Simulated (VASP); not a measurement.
# Hf (P6_3/mmc) in VASP: single point with PBEsol

Aim: the single point of Hf with PBEsol.

All numbers are computed with VASP 6.6.1; they aren't measurements. Logs are shortened: lines on timing, memory, paths and dates and some standing lists are left out, and cuts for length are marked.

### Step 1. The cell of the first run

Symmetry: P6_3/mmc, No. 194, hexagonal system. Conventional cell: a = 3.183 Å, b = 3.183 Å, c = 4.974 Å, α = 90.00°, β = 90.00°, γ = 120.00°. Hf (site symmetry -6m2) has 12 Hf at 3.09 to 3.18 Å within 4.1 Å.

### Step 2. Single point, PBEsol

INCAR reads:

```
  PREC = Accurate
  ENCUT = 500
  EDIFF = 1E-6
  ISMEAR = 0
  SIGMA = 0.1
  LREAL = F
  LASPH = T
  NELM = 120
  ALGO = Normal
  ISIF = 2
  LWAVE = F
  LCHARG = T
  GGA = PS
  LELF = T
  LVHAR = T
  NBANDS = 17
  GGA_COMPAT = F
```

KPOINTS reads:

```
Automatic mesh
0
Gamma
  12 12 7
```

POSCAR reads:

```
Hf
1.0
    3.1834311846      0.0000000000      0.0000000000
   -1.5917155923      2.7569322771      0.0000000000
    0.0000000000      0.0000000000      4.9743083554
Hf
2
Direct
    0.3333333333      0.6666666667      0.2500000000
    0.6666666667      0.3333333333      0.7500000000
```

Potentials or basis: VASP PAW PBE potentials, release 64 (Hf_pv).

Command:

```console
$ cat potpaw_PBE.64/Hf_pv/POTCAR > POTCAR
$ mpirun -np 1 vasp_std > vasp.out
```

OUTCAR:

```text
PREC = Accurate
   ENCUT = 500
   EDIFF = 1E-6
   ISMEAR = 0
   LREAL = F
   LASPH = T
   NELM = 120
   ISIF = 2
   GGA = PS

 ion  position               nearest neighbor table
   1  0.333  0.667  0.250-   2 3.09   2 3.09   2 3.09   2 3.09   2 3.09   2 3.09
   2  0.667  0.333  0.750-   1 3.09   1 3.09   1 3.09   1 3.09   1 3.09   1 3.09

  LATTYP: Found a hexagonal cell.
 ALAT       =     3.1834311846
 C/A-ratio  =     1.5625619236

  Lattice vectors:

 A1 = (   3.1834311846,   0.0000000000,   0.0000000000)
 A2 = (  -1.5917155923,   2.7569322771,   0.0000000000)
 A3 = (   0.0000000000,   0.0000000000,   4.9743083554)

Analysis of symmetry for initial positions (statically):
=====================================================================
 Subroutine PRICEL returns:
 Original cell was already a primitive cell.

 Routine SETGRP: Setting up the symmetry group for a
 hexagonal supercell.

 Subroutine GETGRP returns: Found 24 space group operations
 (whereof 12 operations were pure point group operations)
 out of a pool of 24 trial point group operations.

The static configuration has the point symmetry D_3d.
 The point group associated with its full space group is D_6h.

Analysis of symmetry for dynamics (positions and initial velocities):
=====================================================================
 Subroutine PRICEL returns:
 Original cell was already a primitive cell.

 Routine SETGRP: Setting up the symmetry group for a
 hexagonal supercell.

 Subroutine GETGRP returns: Found 24 space group operations
 (whereof 12 operations were pure point group operations)
 out of a pool of 24 trial point group operations.

The dynamic configuration has the point symmetry D_3d.
 The point group associated with its full space group is D_6h.

 Subroutine INISYM returns: Found 24 space group operations
 (whereof 12 operations are pure point group operations),
 and found     1 'primitive' translations

----------------------------------------------------------------------------------------

                                     Primitive cell

  volume of cell :      43.6570

  direct lattice vectors                    reciprocal lattice vectors
     3.183431185  0.000000000  0.000000000     0.314126470  0.181361002  0.000000000
    -1.591715592  2.756932277  0.000000000     0.000000000  0.362722004  0.000000000
     0.000000000  0.000000000  4.974308355     0.000000000  0.000000000  0.201032974

  length of vectors
     3.183431185  3.183431185  4.974308355     0.362722004  0.362722004  0.201032974

  position of ions in fractional coordinates (direct lattice)
     0.333333333  0.666666667  0.250000000
     0.666666667  0.333333333  0.750000000

  ion indices of the primitive-cell ions
   primitive index   ion index
                 1           1
                 2           2

----------------------------------------------------------------------------------------

 KPOINTS: Automatic mesh

Automatic generation of k-mesh.
 Grid dimensions read from file:
 generate k-points for:   12   12    7

 Generating k-lattice:

  Cartesian coordinates                     Fractional coordinates (reciprocal lattice)
     0.026177206  0.015113417  0.000000000     0.083333333  0.000000000  0.000000000
     0.000000000  0.030226834  0.000000000     0.000000000  0.083333333  0.000000000
     0.000000000  0.000000000  0.028718996     0.000000000  0.000000000  0.142857143

  Length of vectors
     0.030226834  0.030226834  0.028718996

  Shift w.r.t. Gamma in fractional coordinates (k-lattice)
     0.000000000  0.000000000  0.000000000

 Subroutine IBZKPT returns following result:
 ===========================================

 Found     76 irreducible k-points:

 Following reciprocal coordinates:
            Coordinates               Weight
  0.000000  0.000000  0.000000      1.000000
  0.083333  0.000000  0.000000      6.000000
  0.166667  0.000000  0.000000      6.000000
  0.250000  0.000000  0.000000      6.000000
  0.333333  0.000000  0.000000      6.000000
  0.416667 -0.000000  0.000000      6.000000
[... 16 lines left out ...]
  0.250000  0.000000  0.142857     12.000000
  0.333333  0.000000  0.142857     12.000000
 [... further k-points ...]
   k-points           NKPTS =     76   k-points in BZ     NKDIM =     76   number of bands    NBANDS=     17
   number of dos      NEDOS =    301   number of ions     NIONS =      2
   total plane-waves  NPLWV =  20736
   dimension x,y,z NGX =    24 NGY =   24 NGZ =   36
   dimension x,y,z NGXF=    48 NGYF=   48 NGZF=   72
   ions per type =               2
   NGX,Y,Z   is equivalent  to a cutoff of  12.53, 12.53, 12.03 a.u.
   NGXF,Y,Z  is equivalent  to a cutoff of  25.07, 25.07, 24.06 a.u.
 SYSTEM =  unknown system
   PREC   = accura    normal or accurate (medium, high low for compatibility)
   ISTART =      0    job   : 0-new  1-cont  2-samecut
   ICHARG =      2    charge: 1-file 2-atom 10-const
   ISPIN  =      1    spin polarized calculation?
   LNONCOLLINEAR =      F non collinear calculations
   LSORBIT =      F    spin-orbit coupling
   LASPH  =      T    aspherical Exc in radial PAW
   ENCUT  =  500.0 eV  36.75 Ry    6.06 a.u.   5.80  5.80  9.07*2*pi/ulx,y,z
   NELM   =    120;   NELMIN=  2; NELMDL= -5     # of ELM steps
   EDIFF  = 0.1E-05   stopping-criterion for ELM
   LREAL  =      F    real-space projection
   EDIFFG = 0.1E-04   stopping-criterion for IOM
   NSW    =      0    number of steps for IOM
   IBRION =     -1    ionic relax: 0-MD 1-quasi-New 2-CG
   NFREE  =      0    steps in history (QN), initial steepest desc. (CG)
   ISIF   =      2    stress and relaxation
   ISYM   =      2    0-nonsym 1-usesym 2-fastsym
   POTIM  = 0.5000    time-step for ionic-motion
   TEBEG  =    0.0;   TEEND  =   0.0 temperature during run
   PSTRESS=    0.0 pullay stress
   NELECT =      20.0000    total number of electrons
   NUPDOWN=      -1.0000    fix difference up-down
   EMIN   =  10.00;   EMAX   =-10.00  energy-range for DOS
   EFERMI =   0.00;   METHOD = LEGACY
   ISMEAR =     0;   SIGMA  =   0.10  broadening in eV -4-tet -1-fermi 0-gaus
   EFERMI_NEDOS =   21; number of points for ismear=-14 and -15
   IALGO  =     38    algorithm
   IMIX   =      4    mixing-type and parameters
     AMIX     =   0.40;   BMIX     =  1.00
     AMIX_MAG =   1.60;   BMIX_MAG =  1.00
  volume/ion in A,a.u.               =      21.83       147.31
  Fermi-wavevector in a.u.,A,eV,Ry     =   1.262021  2.384875 21.669974  1.592698
  Thomas-Fermi vector in A             =   2.395451
   LORBIT       =      0    0 simple, 1 ext, 2 COOP (PROOUT), +10 PAW based schemes
   GGA     = PS    functional components
   LHFCALC =     F    Hartree Fock is set to
   AEXX    =    0.0000 exact exchange contribution
   IVDW    =     0    specifies the selected vdW correction
   LEPSILON=     F    determine dielectric tensor
   LRPA    =     F    only Hartree local field effects (RPA)
 non-spin polarized calculation
 Gauss-broadening in eV      SIGMA  =   0.10
  energy-cutoff  :      500.00
  volume of cell :       43.66
 maximum number of plane-waves:      1120
 NGX is ok and might be reduce to    24

 number of electron      20.0000002 magnetization

 Free energy of the ion-electron system (eV)
  ---------------------------------------------------
  ext. energy  EPLUGINS =         0.00000000
  ---------------------------------------------------
  free energy    TOTEN  =       -21.00509224 eV

  energy without entropy =      -20.99713124  energy(sigma->0) =      -21.00111174

 E-fermi :   4.9393     XC(G=0): -11.5039

 val. band max:        4.9114503827   @ k =   0.3333   0.2500   0.2857
 cond. band min:       4.9502122552   @ k =   0.3333   0.3333   0.2857
 fundamental gap:      0.0387618725
 Fermi energy:         4.9393276253

 k-point     1 :       0.0000    0.0000    0.0000
  band No.  band energies     occupation
      1     -26.1019      2.00000
      2     -25.2924      2.00000
      3     -25.2924      2.00000
      4     -25.1439      2.00000
      5     -25.1439      2.00000
      6     -25.1296      2.00000
[... 9 lines left out ...]
     16       7.4976      0.00000
     17      10.3683      0.00000

 k-point     2 :       0.0833    0.0000    0.0000
  band No.  band energies     occupation
      1     -26.0822      2.00000
      2     -25.3326      2.00000
      3     -25.3063      2.00000
      4     -25.1867      2.00000
      5     -25.1489      2.00000
      6     -25.1393      2.00000
[... 9 lines left out ...]
     16       7.2957      0.00000
     17      10.5401      0.00000

 k-point     3 :       0.1667    0.0000    0.0000
  band No.  band energies     occupation
      1     -26.0258      2.00000
      2     -25.4427      2.00000
      3     -25.3429      2.00000
      4     -25.3003      2.00000
      5     -25.1684      2.00000
      6     -25.1638      2.00000
[... 9 lines left out ...]
     16       7.7000      0.00000
     17      10.9000      0.00000

 k-point     4 :       0.2500    0.0000    0.0000
  band No.  band energies     occupation
      1     -25.9402      2.00000
      2     -25.5932      2.00000
      3     -25.4484      2.00000
      4     -25.3906      2.00000
      5     -25.2164      2.00000
      6     -25.1858      2.00000
[... 9 lines left out ...]
     16       8.5710      0.00000
     17      11.2387      0.00000

 k-point     5 :       0.3333    0.0000    0.0000
  band No.  band energies     occupation
      1     -25.8387      2.00000
      2     -25.7434      2.00000
      3     -25.5893      2.00000
      4     -25.4365      2.00000
      5     -25.2801      2.00000
      6     -25.2093      2.00000
[... 9 lines left out ...]
     16       9.6455      0.00000
     17      11.4717      0.00000

 k-point     6 :       0.4167   -0.0000    0.0000
  band No.  band energies     occupation
      1     -25.8527      2.00000
      2     -25.7432      2.00000
      3     -25.6886      2.00000
      4     -25.4691      2.00000
      5     -25.3479      2.00000
      6     -25.2270      2.00000
[... 9 lines left out ...]
     16      10.7370      0.00000
     17      11.5963      0.00000

 k-point     7 :       0.5000    0.0000    0.0000
  band No.  band energies     occupation
      1     -25.8925      2.00000
      2     -25.7242      2.00000
      3     -25.6979      2.00000
      4     -25.4809      2.00000
      5     -25.3830      2.00000
      6     -25.2336      2.00000
[... 9 lines left out ...]
     16      11.6343      0.00000
     17      12.2847      0.00000

 k-point     8 :       0.0833    0.0833    0.0000
  band No.  band energies     occupation
      1     -26.0441      2.00000
      2     -25.3995      2.00000
      3     -25.3482      2.00000
      4     -25.2507      2.00000
      5     -25.1646      2.00000
      6     -25.1587      2.00000
[... 9 lines left out ...]
     16       7.5904      0.00000
     17      10.7515      0.00000
[... 203 lines left out ...]
      1     -25.7887      2.00000
      2     -25.6353      2.00000
      3     -25.6353      2.00000
      4     -25.5308      2.00000
      5     -25.5308      2.00000
      6     -25.4683      2.00000
[... 9 lines left out ...]
     16      10.6792      0.00000
     17      10.6794      0.00000

 k-point    20 :       0.0000    0.0000    0.1429
  band No.  band energies     occupation
      1     -26.0572      2.00000
      2     -25.2851      2.00000
      3     -25.2851      2.00000
      4     -25.1817      2.00000
      5     -25.1513      2.00000
      6     -25.1513      2.00000
[... 9 lines left out ...]
     16       7.8321      0.00000
     17      10.4642      0.00000

 k-point    21 :       0.0833    0.0000    0.1429
  band No.  band energies     occupation
      1     -26.0402      2.00000
      2     -25.3240      2.00000
      3     -25.2986      2.00000
      4     -25.2266      2.00000
      5     -25.1568      2.00000
      6     -25.1567      2.00000
[... 9 lines left out ...]
     16       7.7507      0.00000
     17      10.6041      0.00000

 k-point    22 :       0.1667    0.0000    0.1429
  band No.  band energies     occupation
      1     -25.9926      2.00000
      2     -25.4299      2.00000
      3     -25.3396      2.00000
      4     -25.3342      2.00000
      5     -25.1796      2.00000
      6     -25.1728      2.00000
[... 9 lines left out ...]
     16       7.8697      0.00000
     17      10.8882      0.00000

 k-point    23 :       0.2500    0.0000    0.1429
  band No.  band energies     occupation
      1     -25.9272      2.00000
      2     -25.5700      2.00000
      3     -25.4838      2.00000
      4     -25.3807      2.00000
      5     -25.2191      2.00000
      6     -25.1962      2.00000
[... 9 lines left out ...]
     16       8.4832      0.00000
     17      11.1419      0.00000

 k-point    24 :       0.3333    0.0000    0.1429
  band No.  band energies     occupation
      1     -25.8818      2.00000
      2     -25.6840      2.00000
      3     -25.6126      2.00000
      4     -25.4255      2.00000
      5     -25.2723      2.00000
      6     -25.2208      2.00000
[... 9 lines left out ...]
     16       9.4815      0.00000
     17      11.3131      0.00000

 [... further k-points ...]
[... 5 lines left out ...]
  --------------------------------------------------------------------------------------
  -------------------------------------------------------------------------------------
  Total       -0.5134954     -0.5134954     -0.1259427     -0.0000000     -0.0000000     -0.0000000
  in kB      -18.8448592    -18.8448592     -4.6219922     -0.0000000     -0.0000000     -0.0000000
  external PRESSURE =     -14.1039035 kB  Pullay stress =       0.0000000 kB

 VOLUME and BASIS-vectors are now :
 -----------------------------------------------------------------------------
  energy-cutoff  :      500.00
  volume of cell :       43.66
      direct lattice vectors                 reciprocal lattice vectors
     3.183431185  0.000000000  0.000000000     0.314126470  0.181361002  0.000000000
    -1.591715592  2.756932277  0.000000000     0.000000000  0.362722004  0.000000000
     0.000000000  0.000000000  4.974308355     0.000000000  0.000000000  0.201032974

 POSITION                                       TOTAL-FORCE (eV/Angst)
 -----------------------------------------------------------------------------------
     -0.00000      1.83795      1.24358        -0.000000      0.000000      0.000000
      1.59172      0.91898      3.73073         0.000000     -0.000000      0.000000
 -----------------------------------------------------------------------------------
    total drift:                               -0.000000      0.000000     -0.000000

  FREE ENERGIE OF THE ION-ELECTRON SYSTEM (eV)
  ---------------------------------------------------
  free  energy   TOTEN  =       -21.0050922401 eV

  energy  without entropy=      -20.9971312367  energy(sigma->0) =      -21.00111174
```

Run time: 27 s. Hardware: 1 thread of Intel Xeon 8481C, shared host; peak memory 0.18 GiB.

Results:

| Property | Result |
| --- | --- |
| Free energy | -21.0051 eV |
| Pressure | -1.4 GPa |
| Band gap on the k mesh | zero (bands 10 and 11 overlap by 1.43 eV) |

Stress tensor (GPa, compression positive):
```
-1.88  0.00  0.00
 0.00 -1.88  0.00
 0.00  0.00 -0.46
```

Levels at points of the mesh, in eV from the Fermi level:
```csv
k point,band 8,band 9,band 10,band 11,band 12,band 13
"(0.00, 0.00, 0.00)",-3.78,0.86,1.13,1.13,1.57,2.01
"(0.50, 0.00, 0.00)",-2.85,-2.30,-0.80,0.67,0.96,1.78
```

Caveat: the PAW data sets were made with another functional, which shifts forces and pressure a little; spin-orbit coupling is left out, which moves the levels of the heavy elements.

The gap in the log of VASP goes by the Fermi energy; the results here count the filled bands.